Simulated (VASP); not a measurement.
# Sb (Pm-3m) in VASP: relaxation of cell and atoms with PBEsol

Aim: the relaxation of cell and atoms of Sb with PBEsol.

Everything below comes from runs of VASP 6.6.1. Logs are shortened: lines on timing, memory, paths and dates and some standing lists are left out, and cuts for length are marked.

## (1) The cell of the first run

Symmetry: Pm-3m, No. 221, cubic system. Conventional cell: a = 3.062 Å, b = 3.062 Å, c = 3.062 Å, α = 90.00°, β = 90.00°, γ = 90.00°. Within 4.0 Å of Sb (site symmetry m-3m) lie 6 Sb at 3.06 Å.

This isn't the form of Sb at room conditions, which is rhombohedral.

## (2) Relaxation of cell and atoms, PBEsol

INCAR reads:

```
SYSTEM = Sb
ALGO = Normal
EDIFF = 1E-7
EDIFFG = -0.001
ENCUT = 500
GGA = PS
GGA_COMPAT = .False.
IBRION = 2
ISIF = 3
ISMEAR = -1
LASPH = .True.
LCHARG = .False.
LREAL = .False.
LWAVE = .False.
NELM = 120
NELMIN = 4
NSW = 80
PREC = Accurate
SIGMA = 0.15
```

KPOINTS reads:

```
k-points
0
Gamma
  16 16 16
  0 0 0
```

POSCAR reads:

```
Sb
1.0
    3.0617437794      0.0000000000      0.0000000000
    0.0000000000      3.0617437794      0.0000000000
    0.0000000000      0.0000000000      3.0617437794
Sb
1
Direct
    0.0000000000      0.0000000000      0.0000000000
```

Potentials or basis: VASP PAW PBE potentials, release 64 (Sb).

The run is started by

```bash
$ cat potpaw_PBE.64/Sb/POTCAR > POTCAR
$ mpirun -np 1 vasp_std > vasp.out
```

OUTCAR:

```text
SYSTEM = Sb
   EDIFF = 1E-7
   EDIFFG = -0.001
   ENCUT = 500
   GGA = PS
   IBRION = 2
   ISIF = 3
   ISMEAR = -1
   LASPH = .True.
   LREAL = .False.
   NELM = 120
   NELMIN = 4
   NSW = 80
   PREC = Accurate

 ion  position               nearest neighbor table
   1  0.000  0.000  0.000-

  LATTYP: Found a simple cubic cell.
 ALAT       =     3.0617437794

  Lattice vectors:

 A1 = (   3.0617437794,   0.0000000000,   0.0000000000)
 A2 = (   0.0000000000,   3.0617437794,   0.0000000000)
 A3 = (   0.0000000000,   0.0000000000,   3.0617437794)

Analysis of symmetry for initial positions (statically):
=====================================================================
 Subroutine PRICEL returns:
 Original cell was already a primitive cell.

 Routine SETGRP: Setting up the symmetry group for a
 simple cubic supercell.

 Subroutine GETGRP returns: Found 48 space group operations
 (whereof 48 operations were pure point group operations)
 out of a pool of 48 trial point group operations.

The static configuration has the point symmetry O_h .

Analysis of symmetry for dynamics (positions and initial velocities):
=====================================================================
 Subroutine PRICEL returns:
 Original cell was already a primitive cell.

 Routine SETGRP: Setting up the symmetry group for a
 simple cubic supercell.

 Subroutine GETGRP returns: Found 48 space group operations
 (whereof 48 operations were pure point group operations)
 out of a pool of 48 trial point group operations.

The dynamic configuration has the point symmetry O_h .

 Subroutine INISYM returns: Found 48 space group operations
 (whereof 48 operations are pure point group operations),
 and found     1 'primitive' translations

----------------------------------------------------------------------------------------

                                     Primitive cell

  volume of cell :      28.7016

  direct lattice vectors                    reciprocal lattice vectors
     3.061743779  0.000000000  0.000000000     0.326611262  0.000000000  0.000000000
     0.000000000  3.061743779  0.000000000     0.000000000  0.326611262  0.000000000
     0.000000000  0.000000000  3.061743779     0.000000000  0.000000000  0.326611262

  length of vectors
[... 90 lines left out ...]
   PSTRESS=    0.0 pullay stress
   NELECT =       5.0000    total number of electrons
   NUPDOWN=      -1.0000    fix difference up-down
   EMIN   =  10.00;   EMAX   =-10.00  energy-range for DOS
   EFERMI =   0.00;   METHOD = LEGACY
   ISMEAR =    -1;   SIGMA  =   0.15  broadening in eV -4-tet -1-fermi 0-gaus
   EFERMI_NEDOS =   21; number of points for ismear=-14 and -15
   IALGO  =     38    algorithm
   IMIX   =      4    mixing-type and parameters
     AMIX     =   0.40;   BMIX     =  1.00
     AMIX_MAG =   1.60;   BMIX_MAG =  1.00
  volume/ion in A,a.u.               =      28.70       193.69
  Fermi-wavevector in a.u.,A,eV,Ry     =   0.914315  1.727805 11.374096  0.835972
  Thomas-Fermi vector in A             =   2.038928
   LORBIT       =      0    0 simple, 1 ext, 2 COOP (PROOUT), +10 PAW based schemes
   GGA     = PS    functional components
   LHFCALC =     F    Hartree Fock is set to
   AEXX    =    0.0000 exact exchange contribution
   IVDW    =     0    specifies the selected vdW correction
   LEPSILON=     F    determine dielectric tensor
   LRPA    =     F    only Hartree local field effects (RPA)
 conjugate gradient relaxation of ions
 non-spin polarized calculation
  energy-cutoff  :      500.00
  volume of cell :       28.70
 maximum number of plane-waves:       743
 NGX is ok and might be reduce to    24

--------------------------------------- Ionic step        1  -------------------------------------------

 number of electron       4.9999999 magnetization

 Free energy of the ion-electron system (eV)
  ---------------------------------------------------
  ext. energy  EPLUGINS =         0.00000000
  ---------------------------------------------------
  free energy    TOTEN  =        -4.55094018 eV

  energy without entropy =       -4.51439675  energy(sigma->0) =       -4.53266847

------------------------ aborting loop because EDIFF is reached ----------------------------------------

  FORCE on cell =-STRESS in cart. coord.  units (eV):
  Direction    XX          YY          ZZ          XY          YZ          ZX
  --------------------------------------------------------------------------------------
  -------------------------------------------------------------------------------------
  Total        0.0254558      0.0254558      0.0254558     -0.0000000     -0.0000000      0.0000000
  in kB        1.4209897      1.4209897      1.4209897     -0.0000000     -0.0000000      0.0000000
  external PRESSURE =       1.4209897 kB  Pullay stress =       0.0000000 kB
[... 57 lines left out ...]
--------------------------------------- Ionic step        3  -------------------------------------------

 number of electron       4.9999999 magnetization

 Free energy of the ion-electron system (eV)
  ---------------------------------------------------
  ext. energy  EPLUGINS =         0.00000000
  ---------------------------------------------------
  free energy    TOTEN  =        -4.55096759 eV

  energy without entropy =       -4.51430888  energy(sigma->0) =       -4.53263823

 E-fermi :   7.4399     XC(G=0):  -9.9074

 val. band max:        7.4370938773   @ k =   0.1875   0.1875   0.1250
 cond. band min:       7.5322693219   @ k =   0.4375   0.2500   0.0000
 fundamental gap:      0.0951754446
 Fermi energy:         7.4399095903

 k-point     1 :       0.0000    0.0000    0.0000
  band No.  band energies     occupation
      1      -5.2348      2.00000
      2      10.8050      0.00000
      3      10.8050      0.00000
      4      10.8050      0.00000
      5      14.4397      0.00000
      6      14.4397      0.00000
[... 199 lines left out ...]
 k-point    24 :       0.5000    0.1250    0.0000
  band No.  band energies     occupation
      1      -2.4359      2.00000
      2       1.8227      2.00000
      3      10.8012      0.00000
      4      13.1796      0.00000
      5      15.4004      0.00000
      6      17.5976      0.00000

 [... further k-points ...]

------------------------ aborting loop because EDIFF is reached ----------------------------------------

  FORCE on cell =-STRESS in cart. coord.  units (eV):
  Direction    XX          YY          ZZ          XY          YZ          ZX
  --------------------------------------------------------------------------------------
  -------------------------------------------------------------------------------------
  Total        0.0007667      0.0007667      0.0007667      0.0000000      0.0000000     -0.0000000
  in kB        0.0427046      0.0427046      0.0427046      0.0000000      0.0000000     -0.0000000
  external PRESSURE =       0.0427046 kB  Pullay stress =       0.0000000 kB
[... 16 lines left out ...]
  FREE ENERGIE OF THE ION-ELECTRON SYSTEM (eV)
  ---------------------------------------------------
  free  energy   TOTEN  =        -4.5509675897 eV

  energy  without entropy=       -4.5143088758  energy(sigma->0) =       -4.53263823

 reached required accuracy - stopping structural energy minimisation
```

CONTCAR:

```text
Sb
   1.00000000000000
     3.0639607103005013   -0.0000000000000000    0.0000000000000000
    -0.0000000000000000    3.0639607103005013   -0.0000000000000000
     0.0000000000000000   -0.0000000000000000    3.0639607103005013
  Sb
     1
Direct
     0.0000000000000000    0.0000000000000000    0.0000000000000000

  0.00000000E+00  0.00000000E+00  0.00000000E+00
```

It took 13 s on 1 thread of Intel Xeon 8481C, shared host; peak memory 0.16 GiB.

What came out:

```
Free energy                           : -4.5510 eV
Relaxed volume                        : 28.76 Å³/atom
Relaxed cell                          : a = 3.064 Å, b = 3.064 Å, c = 3.064 Å, α = 90.00°, β = 90.00°, γ = 90.00°
Space group after relaxing (to 0.1 Å) : Pm-3m (No. 221)
Energy gained by relaxing             : 0.0 meV/atom
Ionic steps                           : 3
Pressure after relaxing               : 0.0 GPa
Band gap on the k mesh                : zero (an odd number of electrons rules out a gap without spin polarisation)
```

Final structure:
```cif
data_structure
_symmetry_space_group_name_H-M 'P 1'
_symmetry_Int_Tables_number 1
_cell_length_a 3.0640
_cell_length_b 3.0640
_cell_length_c 3.0640
_cell_angle_alpha 90.000
_cell_angle_beta 90.000
_cell_angle_gamma 90.000
_cell_volume 28.76
loop_
_atom_site_label
_atom_site_type_symbol
_atom_site_fract_x
_atom_site_fract_y
_atom_site_fract_z
_atom_site_occupancy
Sb1 Sb 0.00000 0.00000 0.00000 1
```

Levels at points of the mesh, in eV from the Fermi level:
```
           k point  band 1  band 2  band 3  band 4  band 5  band 6
(0.00, 0.00, 0.00)  -12.67    3.37    3.37    3.37    7.00    7.00
(0.50, 0.00, 0.00)  -10.11   -5.84    5.50    5.50    9.18   10.63
(0.50, 0.50, 0.00)   -7.38   -3.69   -3.69    2.00    7.69   13.21
(0.50, 0.50, 0.50)   -4.32   -1.67   -1.67   -1.67    4.77    4.77
```

Caveat: the PAW data sets were made with another functional, which shifts forces and pressure a little; spin-orbit coupling is left out, which moves the levels of the heavy elements; an odd number of electrons without spin polarisation forces a metal; a magnetic or distorted state may lie lower.

The gap in the log of VASP goes by the Fermi energy; the results here count the filled bands.